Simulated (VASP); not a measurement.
# Ti2HO (P-3m1) in VASP: single point with PBE+D3(BJ)+U

Aim: the single point of Ti2HO with PBE+D3(BJ)+U.

Everything below comes from runs of VASP 6.6.1. Logs are shortened: lines on timing, memory, paths and dates and some standing lists are left out, and cuts for length are marked.

## 1. The cell of the first run

The structure is trigonal, space group P-3m1 (No. 164). The conventional cell has a = 2.957 Å, b = 2.957 Å, c = 4.833 Å, α = 90.00°, β = 90.00°, γ = 120.00°. Ti (site symmetry 3m) has 3 H at 2.04 Å and 3 O at 2.15 Å within 2.7 Å. O (site symmetry -3m) has 6 Ti at 2.15 Å and 2 H at 2.42 Å within 2.8 Å. H (site symmetry -3m) has 6 Ti at 2.04 Å and 2 O at 2.42 Å within 2.7 Å.

## 2. Single point, PBE+D3(BJ)+U, collinear spin, ferromagnetic start

File INCAR:

```
PREC = Accurate
ENCUT = 520
EDIFF = 1E-6
ISMEAR = 0
SIGMA = 0.1
LREAL = F
LASPH = T
NELM = 150
ALGO = Normal
ISIF = 2
LWAVE = F
LCHARG = T
ISPIN = 2
MAGMOM = 1 1 0 0
LORBIT = 11
LMAXMIX = 4
LDAU = T
LDAUTYPE = 2
LDAUL = 2 -1 -1
LDAUU = 4 0 0
LDAUJ = 0 0 0
LDAUPRINT = 1
GGA = PE
IVDW = 12
LELF = T
LVHAR = T
NBANDS = 28
```

File KPOINTS:

```
Automatic mesh
0
Gamma
  6 6 4
```

File POSCAR:

```
Ti2HO
1.0
    2.9568948992      0.0000000000      0.0000000000
   -1.4784474496      2.5607460990      0.0000000000
    0.0000000000      0.0000000000      4.8330441081
Ti O H
2 1 1
Direct
    0.6666666667      0.3333333333      0.2696661287
    0.3333333333      0.6666666667      0.7303338713
    0.0000000000      0.0000000000      1.0000000000
    0.0000000000      0.0000000000      0.5000000000
```

Potentials or basis: VASP PAW PBE potentials, release 64 (Ti_sv, O, H).

Started as:

```
$ cat potpaw_PBE.64/Ti_sv/POTCAR potpaw_PBE.64/O/POTCAR potpaw_PBE.64/H/POTCAR > POTCAR
$ mpirun -np 1 vasp_std > vasp.out
```

OUTCAR:

```text
PREC = Accurate
   ENCUT = 520
   EDIFF = 1E-6
   ISMEAR = 0
   LREAL = F
   LASPH = T
   NELM = 150
   ISIF = 2
   ISPIN = 2
   LORBIT = 11
   GGA = PE
   IVDW = 12
 IVDW          = 12

 ion  position               nearest neighbor table
   1  0.667  0.333  0.270-   3 2.15   3 2.15   3 2.15   2 2.81   2 2.81   2 2.81
   2  0.333  0.667  0.730-   3 2.15   3 2.15   3 2.15   1 2.81   1 2.81   1 2.81
   3  0.000  0.000  0.000-   1 2.15   2 2.15   2 2.15   1 2.15   1 2.15   2 2.15
   4  0.000  0.000  0.500-

  LATTYP: Found a hexagonal cell.
 ALAT       =     2.9568948992
 C/A-ratio  =     1.6344997955

  Lattice vectors:

 A1 = (   2.9568948992,   0.0000000000,   0.0000000000)
 A2 = (  -1.4784474496,   2.5607460990,   0.0000000000)
 A3 = (   0.0000000000,   0.0000000000,   4.8330441081)

Analysis of symmetry for initial positions (statically):
=====================================================================
 Subroutine PRICEL returns:
 Original cell was already a primitive cell.

 Routine SETGRP: Setting up the symmetry group for a
 hexagonal supercell.

 Subroutine GETGRP returns: Found 12 space group operations
 (whereof 12 operations were pure point group operations)
 out of a pool of 24 trial point group operations.

The static configuration has the point symmetry D_3d.

Analysis of symmetry for dynamics (positions and initial velocities):
=====================================================================
 Subroutine PRICEL returns:
 Original cell was already a primitive cell.

 Routine SETGRP: Setting up the symmetry group for a
 hexagonal supercell.

 Subroutine GETGRP returns: Found 12 space group operations
 (whereof 12 operations were pure point group operations)
 out of a pool of 24 trial point group operations.

The dynamic configuration has the point symmetry D_3d.

Analysis of structural, dynamic, and magnetic symmetry:
=====================================================================
 Subroutine PRICEL returns:
 Original cell was already a primitive cell.
[... 214 lines left out ...]
  o =  0.2053  v =  0.0000  0.0000  0.0000  0.0000  0.0000 -0.9885  0.0000  0.0000 -0.1509  0.0001      0.0000  0.0000  0.0000  0.0000  0.0000  0.0000  0.0000  0.0000  0.0000  0.0000
  o =  0.2056  v =  0.0001  0.1487  0.0000  0.0000  0.9889  0.0000  0.0000  0.0000  0.0000  0.0000      0.0000  0.0000  0.0000  0.0000  0.0000  0.0000  0.0000  0.0000  0.0000  0.0000
  o =  0.2056  v = -0.9889  0.0000  0.0000 -0.1487  0.0001  0.0000  0.0000  0.0000  0.0000  0.0000      0.0000  0.0000  0.0000  0.0000  0.0000  0.0000  0.0000  0.0000  0.0000  0.0000
  o =  0.2880  v =  0.0000 -0.0000  1.0000  0.0000 -0.0000  0.0000  0.0000  0.0000  0.0000  0.0000      0.0000  0.0000  0.0000  0.0000  0.0000  0.0000  0.0000  0.0000  0.0000  0.0000
  o =  0.2884  v =  0.0000  0.0000  0.0000  0.0000  0.0000  0.0000 -0.0000  1.0000  0.0000 -0.0000      0.0000  0.0000  0.0000  0.0000  0.0000  0.0000  0.0000  0.0000  0.0000  0.0000

 number of electron      30.9999998 magnetization       0.0019152

 Free energy of the ion-electron system (eV)
  ---------------------------------------------------
  ext. energy  EPLUGINS =         0.00000000
  ---------------------------------------------------
  free energy    TOTEN  =       -23.42512974 eV

  energy without entropy =      -23.41622744  energy(sigma->0) =      -23.42067859

 E-fermi :  11.4257     XC(G=0): -12.5742

 val. band max:       11.2860876732   @ k =   0.1667   0.1667   0.2500
 cond. band min:      11.4436256686   @ k =   0.1667   0.1667   0.5000
 fundamental gap:      0.1575379954
 Fermi energy:        11.4257410866

 spin component 1

 k-point     1 :       0.0000    0.0000    0.0000
  band No.  band energies     occupation
      1     -47.2378      1.00000
      2     -47.1132      1.00000
      3     -23.8463      1.00000
      4     -23.2353      1.00000
      5     -23.2353      1.00000
      6     -23.1524      1.00000
[... 709 lines left out ...]
     26      21.1742      0.00000
     27      21.3861      0.00000
 Fermi energy:        11.4257410866

 spin component 2

 k-point     1 :       0.0000    0.0000    0.0000
  band No.  band energies     occupation
      1     -47.2370      1.00000
      2     -47.1124      1.00000
      3     -23.8462      1.00000
      4     -23.2341      1.00000
      5     -23.2341      1.00000
      6     -23.1512      1.00000
[... 709 lines left out ...]
     26      21.1756      0.00000
     27      21.3870      0.00000
 [bands above 27 left out]

------------------------ aborting loop because EDIFF is reached ----------------------------------------

 Edisp (eV)   -1.64184

 E8    (eV) :    -0.7076

  FORCE on cell =-STRESS in cart. coord.  units (eV):
  Direction    XX          YY          ZZ          XY          YZ          ZX
  --------------------------------------------------------------------------------------
  -------------------------------------------------------------------------------------
  Total       1.22448     1.22448     4.26621     0.00000     0.00000    -0.00000
  in kB      53.60899    53.60899   186.77954     0.00000     0.00000    -0.00000
  external pressure =       98.00 kB  Pullay stress =        0.00 kB

 VOLUME and BASIS-vectors are now :
 -----------------------------------------------------------------------------
  energy-cutoff  :      520.00
  volume of cell :       36.60
      direct lattice vectors                 reciprocal lattice vectors
     2.956894899  0.000000000  0.000000000     0.338192609  0.195255594  0.000000000
    -1.478447450  2.560746099  0.000000000     0.000000000  0.390511187  0.000000000
     0.000000000  0.000000000  4.833044108     0.000000000  0.000000000  0.206908933

 POSITION                                       TOTAL-FORCE (eV/Angst)
 -----------------------------------------------------------------------------------
      1.47845      0.85358      1.30331         0.000000     -0.000000     -1.339698
     -0.00000      1.70716      3.52974        -0.000000      0.000000      1.339698
      0.00000      0.00000      0.00000        -0.000000      0.000000     -0.000000
      0.00000      0.00000      2.41652        -0.000000      0.000000     -0.000000
 -----------------------------------------------------------------------------------
    total drift:                                0.000000     -0.000000     -0.000000

  FREE ENERGIE OF THE ION-ELECTRON SYSTEM (eV)
  ---------------------------------------------------
  free  energy   TOTEN  =       -25.0669741821 eV

  energy  without entropy=      -25.0580718843  energy(sigma->0) =      -25.06252303

 total charge

# of ion       s       p       d       tot
------------------------------------------
    1        2.193   6.187   1.886  10.266
    2        2.193   6.187   1.886  10.266
    3        1.554   3.522   0.000   5.076
    4        0.559   0.026   0.000   0.585
--------------------------------------------------
tot          6.499  15.922   3.772  26.194

 magnetization (x)

# of ion       s       p       d       tot
------------------------------------------
    1        0.000   0.000   0.001   0.001
    2        0.000   0.000   0.001   0.001
    3       -0.000  -0.000   0.000  -0.000
    4       -0.000   0.000   0.000  -0.000
--------------------------------------------------
tot         -0.000  -0.000   0.001   0.001
```

OSZICAR:

```text
N       E                     dE             d eps       ncg     rms          rms(c)
DAV:   1     0.370241304060E+03    0.37024E+03   -0.14324E+04  2696   0.137E+03
DAV:   2     0.123754824988E+02   -0.35787E+03   -0.33456E+03  2728   0.418E+02
DAV:   3    -0.256894609636E+02   -0.38065E+02   -0.36935E+02  3824   0.124E+02
DAV:   4    -0.286137630217E+02   -0.29243E+01   -0.28635E+01  3628   0.294E+01
DAV:   5    -0.286863336428E+02   -0.72571E-01   -0.72549E-01  3336   0.446E+00    0.198E+01
DAV:   6    -0.234901054920E+02    0.51962E+01   -0.11911E+01  3272   0.405E+01    0.582E+00
DAV:   7    -0.233894495551E+02    0.10066E+00   -0.14206E+00  3148   0.951E+00    0.371E+00
DAV:   8    -0.233984367578E+02   -0.89872E-02   -0.18072E-01  3568   0.348E+00    0.167E+00
DAV:   9    -0.234120774952E+02   -0.13641E-01   -0.27310E-02  3564   0.137E+00    0.106E+00
DAV:  10    -0.234213977429E+02   -0.93202E-02   -0.90796E-03  3376   0.888E-01    0.310E-01
DAV:  11    -0.234238739630E+02   -0.24762E-02   -0.18908E-03  3744   0.349E-01    0.134E-01
DAV:  12    -0.234247115281E+02   -0.83757E-03   -0.41853E-04  3504   0.210E-01    0.847E-02
DAV:  13    -0.234250354494E+02   -0.32392E-03   -0.23648E-04  3456   0.150E-01    0.340E-02
DAV:  14    -0.234251174544E+02   -0.82005E-04   -0.95159E-05  3504   0.875E-02    0.162E-02
DAV:  15    -0.234251238799E+02   -0.64255E-05   -0.14334E-05  2980   0.260E-02    0.942E-03
DAV:  16    -0.234251278708E+02   -0.39909E-05   -0.49109E-06  2856   0.161E-02    0.481E-03
DAV:  17    -0.234251293469E+02   -0.14761E-05   -0.19081E-06  2456   0.958E-03    0.235E-03
DAV:  18    -0.234251297367E+02   -0.38982E-06   -0.42761E-07  1496   0.489E-03
   1 F= -.25066974E+02 E0= -.25062523E+02  d E =-.890230E-02  mag=     0.0012
```

It took 91 s on 1 thread of AMD EPYC 7R43 (Zen 3), shared host; peak memory 0.16 GiB.

Results:

```
Free energy                                           : -25.0670 eV
Pressure                                              : 9.8 GPa
Largest force                                         : 1.340 eV/Å
Net moment                                            : 0.00 μB per cell
Valence electrons inside the program's atomic spheres : Ti 10.27; O 5.08; H 0.58
Dispersion energy per atom                            : -0.410 eV
```

Forces in eV/Å, atoms in the order of the input:
```
Ti   0.000  0.000 -1.340
Ti   0.000  0.000  1.340
O    0.000  0.000  0.000
H    0.000  0.000  0.000
```

Eigenvalues of the final occupation matrices:
| site | spin | trace | eigenvalues |
| --- | --- | --- | --- |
| site 1 d | 1 | 0.96 | 0.13 0.13 0.21 0.21 0.29 |
| site 1 d | 2 | 0.95 | 0.13 0.13 0.21 0.21 0.29 |
| site 2 d | 1 | 0.96 | 0.13 0.13 0.21 0.21 0.29 |
| site 2 d | 2 | 0.95 | 0.13 0.13 0.21 0.21 0.29 |

Caveat: the k points lie up to 0.41 Å⁻¹ apart; pairwise dispersion overbinds metals, which lowers pressure and volume; forces of over 1 eV/Å act on the atoms, so gaps and moduli don't describe the material at rest.
